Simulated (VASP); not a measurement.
# TaN (P-62m) in VASP: a series of runs

TaN is run at these levels: PBEsol; tasks: electric field gradients.

All numbers are computed with VASP 6.6.1; they aren't measurements. Logs are shortened: lines on timing, memory, paths and dates and some standing lists are left out, and cuts for length are marked.

### Step 1. The cell of the first run

It takes space group P-62m (No. 189, hexagonal). The conventional cell has a = 5.126 Å, b = 5.126 Å, c = 2.872 Å, α = 90.00°, β = 90.00°, γ = 120.00°. Ta (site symmetry -6) has 6 N at 2.13 Å and 5 Ta at 2.87 to 2.96 Å within 3.0 Å. Within 2.7 Å of Ta (site symmetry -62m) lie 3 N at 2.01 Å. N (site symmetry m2m) has 5 Ta at 2.01 to 2.13 Å and 6 N at 2.73 to 2.87 Å within 2.9 Å.

### Step 2. Electric field gradients, PBEsol (10.89 Å³/atom)

Input file INCAR:

```
SYSTEM = TaN
  PREC = Accurate
  ENCUT = 520
  EDIFF = 1E-8
  ISMEAR = -1
  SIGMA = 0.01
  LREAL = .FALSE.
  LASPH = .TRUE.
  NELM = 120
  ALGO = Normal
  ISIF = 2
  LWAVE = .FALSE.
  LCHARG = .FALSE.
  GGA = PS
  LEFG = .TRUE.
  NBANDS = 36
  GGA_COMPAT = .FALSE.
```

Input file KPOINTS:

```
Automatic mesh
0
G
  6 6 9
  0 0 0
```

Input file POSCAR:

```
TaN
1.0
    5.1257760305      0.0000000000      0.0000000000
   -2.5628880152      4.4390522565      0.0000000000
    0.0000000000      0.0000000000      2.8716573394
Ta N
3 3
Direct
    0.3333333333      0.6666666667      0.5000000000
    0.6666666667      0.3333333333      0.5000000000
    0.0000000000      0.0000000000      0.0000000000
    0.3928500000      0.0000000000      0.0000000000
    0.6071500000      0.6071500000      0.0000000000
    0.0000000000      0.3928500000      0.0000000000
```

Potentials or basis: VASP PAW PBE potentials, release 64 (Ta_sv_GW, N).

Launch:

```
$ cat potpaw_PBE.64/Ta_sv_GW/POTCAR potpaw_PBE.64/N/POTCAR > POTCAR
$ mpirun -np 1 vasp_std > vasp.out
```

OUTCAR:

```text
SYSTEM = TaN
   PREC = Accurate
   ENCUT = 520
   EDIFF = 1E-8
   ISMEAR = -1
   LREAL = .FALSE.
   LASPH = .TRUE.
   NELM = 120
   ISIF = 2
   GGA = PS

 ion  position               nearest neighbor table
   1  0.333  0.667  0.500-   4 2.13   4 2.13   6 2.13   6 2.13   5 2.13   5 2.13   2 2.96   2 2.96
                             2 2.96   3 3.29   3 3.29   3 3.29   3 3.29   3 3.29   3 3.29
   2  0.667  0.333  0.500-   6 2.13   6 2.13   4 2.13   4 2.13   5 2.13   5 2.13   1 2.96   1 2.96
                             1 2.96   3 3.29   3 3.29   3 3.29   3 3.29   3 3.29   3 3.29
   3  0.000  0.000  0.000-   6 2.01   4 2.01   5 2.01   2 3.29   1 3.29   1 3.29   2 3.29   1 3.29
                             1 3.29   2 3.29   2 3.29   2 3.29   2 3.29   1 3.29   1 3.29
   4  0.393  0.000  0.000-   3 2.01   1 2.13   1 2.13   2 2.13   2 2.13
   5  0.607  0.607  0.000-   3 2.01   2 2.13   2 2.13   1 2.13   1 2.13
   6  0.000  0.393  0.000-   3 2.01   2 2.13   2 2.13   1 2.13   1 2.13

  LATTYP: Found a hexagonal cell.
 ALAT       =     5.1257760305
 C/A-ratio  =     0.5602385516

  Lattice vectors:

 A1 = (   5.1257760305,   0.0000000000,   0.0000000000)
 A2 = (  -2.5628880152,   4.4390522565,   0.0000000000)
 A3 = (   0.0000000000,   0.0000000000,   2.8716573394)

Analysis of symmetry for initial positions (statically):
=====================================================================
 Subroutine PRICEL returns:
 Original cell was already a primitive cell.

 Routine SETGRP: Setting up the symmetry group for a
 hexagonal supercell.

 Subroutine GETGRP returns: Found 12 space group operations
 (whereof 12 operations were pure point group operations)
 out of a pool of 24 trial point group operations.

The static configuration has the point symmetry D_3h.

Analysis of symmetry for dynamics (positions and initial velocities):
=====================================================================
 Subroutine PRICEL returns:
 Original cell was already a primitive cell.

 Routine SETGRP: Setting up the symmetry group for a
 hexagonal supercell.

 Subroutine GETGRP returns: Found 12 space group operations
 (whereof 12 operations were pure point group operations)
 out of a pool of 24 trial point group operations.

The dynamic configuration has the point symmetry D_3h.

 Subroutine INISYM returns: Found 12 space group operations
 (whereof 12 operations are pure point group operations),
 and found     1 'primitive' translations

----------------------------------------------------------------------------------------

                                     Primitive cell

  volume of cell :      65.3405

  direct lattice vectors                    reciprocal lattice vectors
     5.125776030  0.000000000  0.000000000     0.195092410  0.112636656  0.000000000
    -2.562888015  4.439052257  0.000000000     0.000000000  0.225273311  0.000000000
     0.000000000  0.000000000  2.871657339     0.000000000  0.000000000  0.348230963

  length of vectors
     5.125776030  5.125776030  2.871657339     0.225273311  0.225273311  0.348230963

  position of ions in fractional coordinates (direct lattice)
     0.333333333  0.666666667  0.500000000
     0.666666667  0.333333333  0.500000000
     0.000000000  0.000000000  0.000000000
     0.392850000  0.000000000  0.000000000
     0.607150000  0.607150000  0.000000000
     0.000000000  0.392850000  0.000000000

  ion indices of the primitive-cell ions
   primitive index   ion index
                 1           1
                 2           2
                 3           3
                 4           4
                 5           5
                 6           6

----------------------------------------------------------------------------------------

 KPOINTS: Automatic mesh

Automatic generation of k-mesh.
 Grid dimensions read from file:
 generate k-points for:    6    6    9

 Generating k-lattice:

  Cartesian coordinates                     Fractional coordinates (reciprocal lattice)
     0.032515402  0.018772776  0.000000000     0.166666667  0.000000000  0.000000000
     0.000000000  0.037545552  0.000000000     0.000000000  0.166666667  0.000000000
     0.000000000  0.000000000  0.038692329     0.000000000  0.000000000  0.111111111

  Length of vectors
     0.037545552  0.037545552  0.038692329

  Shift w.r.t. Gamma in fractional coordinates (k-lattice)
     0.000000000  0.000000000  0.000000000

 Subroutine IBZKPT returns following result:
 ===========================================

 Found     35 irreducible k-points:

 Following reciprocal coordinates:
            Coordinates               Weight
  0.000000  0.000000  0.000000      1.000000
  0.166667  0.000000  0.000000      6.000000
  0.333333  0.000000  0.000000      6.000000
  0.500000  0.000000  0.000000      3.000000
  0.166667  0.166667  0.000000      6.000000
  0.333333  0.166667  0.000000     12.000000
[... 16 lines left out ...]
  0.166667  0.000000  0.333333     12.000000
  0.333333  0.000000  0.333333     12.000000
 [... further k-points ...]
   k-points           NKPTS =     35   k-points in BZ     NKDIM =     35   number of bands    NBANDS=     36
   number of dos      NEDOS =    301   number of ions     NIONS =      6
   total plane-waves  NPLWV =  38400
   dimension x,y,z NGX =    40 NGY =   40 NGZ =   24
   dimension x,y,z NGXF=    80 NGYF=   80 NGZF=   48
   ions per type =               3   3
   NGX,Y,Z   is equivalent  to a cutoff of  12.97, 12.97, 13.89 a.u.
   NGXF,Y,Z  is equivalent  to a cutoff of  25.95, 25.95, 27.79 a.u.
 SYSTEM =  TaN
   PREC   = accura    normal or accurate (medium, high low for compatibility)
   ISTART =      0    job   : 0-new  1-cont  2-samecut
   ICHARG =      2    charge: 1-file 2-atom 10-const
   ISPIN  =      1    spin polarized calculation?
   LNONCOLLINEAR =      F non collinear calculations
   LSORBIT =      F    spin-orbit coupling
   LASPH  =      T    aspherical Exc in radial PAW
   ENCUT  =  520.0 eV  38.22 Ry    6.18 a.u.   9.53  9.53  5.34*2*pi/ulx,y,z
   NELM   =    120;   NELMIN=  2; NELMDL= -5     # of ELM steps
   EDIFF  = 0.1E-07   stopping-criterion for ELM
   LREAL  =      F    real-space projection
   EDIFFG = 0.1E-06   stopping-criterion for IOM
   NSW    =      0    number of steps for IOM
   IBRION =     -1    ionic relax: 0-MD 1-quasi-New 2-CG
   NFREE  =      0    steps in history (QN), initial steepest desc. (CG)
   ISIF   =      2    stress and relaxation
   ISYM   =      2    0-nonsym 1-usesym 2-fastsym
   POTIM  = 0.5000    time-step for ionic-motion
   TEBEG  =    0.0;   TEEND  =   0.0 temperature during run
   PSTRESS=    0.0 pullay stress
   NELECT =      54.0000    total number of electrons
   NUPDOWN=      -1.0000    fix difference up-down
   EMIN   =  10.00;   EMAX   =-10.00  energy-range for DOS
   EFERMI =   0.00;   METHOD = LEGACY
   ISMEAR =    -1;   SIGMA  =   0.01  broadening in eV -4-tet -1-fermi 0-gaus
   EFERMI_NEDOS =   21; number of points for ismear=-14 and -15
   IALGO  =     38    algorithm
   IMIX   =      4    mixing-type and parameters
     AMIX     =   0.40;   BMIX     =  1.00
     AMIX_MAG =   1.60;   BMIX_MAG =  1.00
  volume/ion in A,a.u.               =      10.89        73.49
  Fermi-wavevector in a.u.,A,eV,Ry     =   1.536309  2.903203 32.113089  2.360245
  Thomas-Fermi vector in A             =   2.642976
   LORBIT       =      0    0 simple, 1 ext, 2 COOP (PROOUT), +10 PAW based schemes
   GGA     = PS    functional components
   LHFCALC =     F    Hartree Fock is set to
   AEXX    =    0.0000 exact exchange contribution
   IVDW    =     0    specifies the selected vdW correction
   LEPSILON=     F    determine dielectric tensor
   LRPA    =     F    only Hartree local field effects (RPA)
 non-spin polarized calculation
  energy-cutoff  :      520.00
  volume of cell :       65.34
 maximum number of plane-waves:      1786
 NGX is ok and might be reduce to    40
   NGX = 19   NGY = 19   NGZ = 11

 number of electron      53.9999997 magnetization

 Free energy of the ion-electron system (eV)
  ---------------------------------------------------
  ext. energy  EPLUGINS =         0.00000000
  ---------------------------------------------------
  free energy    TOTEN  =       -78.98272402 eV

  energy without entropy =      -78.98181686  energy(sigma->0) =      -78.98227044

 E-fermi :  12.7645     XC(G=0): -13.7392

 val. band max:       12.7528176543   @ k =   0.1667   0.0000   0.3333
 cond. band min:      12.7682127887   @ k =   0.0000   0.0000   0.2222
 fundamental gap:      0.0153951344
 Fermi energy:        12.7645204904

 k-point     1 :       0.0000    0.0000    0.0000
  band No.  band energies     occupation
      1     -56.5336      2.00000
      2     -56.4787      2.00000
      3     -55.9025      2.00000
      4     -23.3855      2.00000
      5     -23.3855      2.00000
      6     -22.9948      2.00000
[... 28 lines left out ...]
     35      16.1443      0.00000
     36      16.1443      0.00000

 k-point     2 :       0.1667    0.0000    0.0000
  band No.  band energies     occupation
      1     -56.5303      2.00000
      2     -56.4820      2.00000
      3     -55.9027      2.00000
      4     -23.4148      2.00000
      5     -23.3798      2.00000
      6     -22.9617      2.00000
[... 28 lines left out ...]
     35      16.0836      0.00000
     36      16.3609      0.00000
[... 817 lines left out ...]
     35      16.4582      0.00000
     36      17.6238      0.00000

 k-point    24 :       0.3333    0.0000    0.3333
  band No.  band energies     occupation
      1     -56.4812      2.00000
      2     -56.4508      2.00000
      3     -55.8679      2.00000
      4     -23.5152      2.00000
      5     -23.3760      2.00000
      6     -23.2933      2.00000
[... 28 lines left out ...]
     35      16.7183      0.00000
     36      18.1251      0.00000

 [... further k-points ...]

------------------------ aborting loop because EDIFF is reached ----------------------------------------

  FORCE on cell =-STRESS in cart. coord.  units (eV):
  Direction    XX          YY          ZZ          XY          YZ          ZX
  --------------------------------------------------------------------------------------
  -------------------------------------------------------------------------------------
  Total        4.2615970      4.2615970      4.0845716      0.0000000      0.0000000      0.0000000
  in kB      104.4961900    104.4961900    100.1554518      0.0000000      0.0000000      0.0000000
  external PRESSURE =     103.0492773 kB  Pullay stress =       0.0000000 kB

 VOLUME and BASIS-vectors are now :
 -----------------------------------------------------------------------------
  energy-cutoff  :      520.00
  volume of cell :       65.34
      direct lattice vectors                 reciprocal lattice vectors
     5.125776030  0.000000000  0.000000000     0.195092410  0.112636656  0.000000000
    -2.562888015  4.439052257  0.000000000     0.000000000  0.225273311  0.000000000
     0.000000000  0.000000000  2.871657339     0.000000000  0.000000000  0.348230963

 POSITION                                       TOTAL-FORCE (eV/Angst)
 -----------------------------------------------------------------------------------
     -0.00000      2.95937      1.43583        -0.000000      0.000000     -0.000000
      2.56289      1.47968      1.43583        -0.000000      0.000000     -0.000000
      0.00000      0.00000      0.00000        -0.000000      0.000000     -0.000000
      2.01366      0.00000      0.00000         0.213183     -0.000000      0.000000
      1.55606      2.69517      0.00000        -0.106592     -0.184622     -0.000000
     -1.00683      1.74388      0.00000        -0.106592      0.184622     -0.000000
 -----------------------------------------------------------------------------------
    total drift:                                0.000003      0.000005     -0.000001

  FREE ENERGIE OF THE ION-ELECTRON SYSTEM (eV)
  ---------------------------------------------------
  free  energy   TOTEN  =       -78.9827240219 eV

  energy  without entropy=      -78.9818168581  energy(sigma->0) =      -78.98227044

 Electric field gradients (V/A^2)
---------------------------------------------------------------------
 ion       V_xx      V_yy      V_zz      V_xy      V_xz      V_yz
---------------------------------------------------------------------
   1     110.503   110.502  -221.005    -0.000     0.000    -0.000
   2     110.503   110.502  -221.005    -0.000     0.000    -0.000
   3     -92.580   -92.580   185.160    -0.000     0.000     0.000
   4     -13.782     4.547     9.235    -0.000    -0.000     0.000
   5      -0.035    -9.200     9.235    -7.938     0.000    -0.000
   6      -0.035    -9.200     9.235     7.937    -0.000    -0.000
---------------------------------------------------------------------

 Electric field gradients after diagonalization (V/A^2)
 (convention: |V_zz| > |V_xx| > |V_yy|)
----------------------------------------------------------------------
 ion       V_xx      V_yy      V_zz     asymmetry (V_yy - V_xx)/ V_zz
----------------------------------------------------------------------
   1     110.503   110.502  -221.005       0.000
   2     110.503   110.502  -221.005       0.000
   3     -92.580   -92.580   185.160       0.000
   4       9.235     4.547   -13.782       0.340
   5       9.235     4.548   -13.783       0.340
   6       9.235     4.547   -13.782       0.340
----------------------------------------------------------------------

           NMR quadrupolar parameters

 Cq : quadrupolar parameter    Cq=e*Q*V_zz/h
 eta: asymmetry parameters     (V_yy - V_xx)/ V_zz
 Q  : nuclear electric quadrupole moment in mb (millibarn)
----------------------------------------------------------------------
 ion       Cq(MHz)       eta       Q (mb)
----------------------------------------------------------------------
   1      -0.534       0.000       1.000
   2      -0.534       0.000       1.000
   3       0.448       0.000       1.000
   4      -0.033       0.340       1.000
   5      -0.033       0.340       1.000
   6      -0.033       0.340       1.000
----------------------------------------------------------------------
```

It took 2.3 min on 1 thread of Intel Xeon Platinum 8259CL at 2.50GHz (Skylake/Cascade Lake), shared host; peak memory 0.22 GiB.

Results:

* Free energy: -78.9827 eV
* Pressure: 10.3 GPa
* Largest force: 0.213 eV/Å
* Band gap on the k mesh: zero (bands 27 and 28 overlap by 3.22 eV)
* Largest electric field gradient by atom: Ta -221.0, +185.2 (each value once); N -13.8 V/Å²

Forces in eV/Å, atoms in the order of the input:
```
Ta   0.000  0.000  0.000
Ta   0.000  0.000  0.000
Ta   0.000  0.000  0.000
N    0.213  0.000  0.000
N   -0.107 -0.185  0.000
N   -0.107  0.185  0.000
```

Stress tensor (GPa, compression positive):
```
10.45  0.00  0.00
 0.00 10.45  0.00
 0.00  0.00 10.02
```

Levels at points of the mesh, in eV from the Fermi level:
```
           k point  band 25  band 26  band 27  band 28  band 29  band 30
(0.00, 0.00, 0.00)    -3.38    -1.97    -0.96    -0.96     0.59     0.59
(0.50, 0.00, 0.00)    -4.01    -2.93    -2.76     1.29     1.90     2.02
```

Electric field gradients, principal values (V/Å²):
```csv
atom,least,middle,greatest (by size)
1 Ta,110.502,110.503,-221.005
2 Ta,110.502,110.503,-221.005
3 Ta,-92.580,-92.580,185.160
4 N,4.547,9.235,-13.782
5 N,4.548,9.235,-13.783
6 N,4.547,9.235,-13.782
```

Caveat: the cell stands under pressure; without QUAD_EFG the Cq values of the log hold for a quadrupole moment of 1 mb, not for the nuclei; the PAW data sets were made with another functional, which shifts forces and pressure a little; spin-orbit coupling is left out, which moves the levels of the heavy elements.

(Continued in part 2 of 3.)

The gap in the log of VASP goes by the Fermi energy; the results here count the filled bands.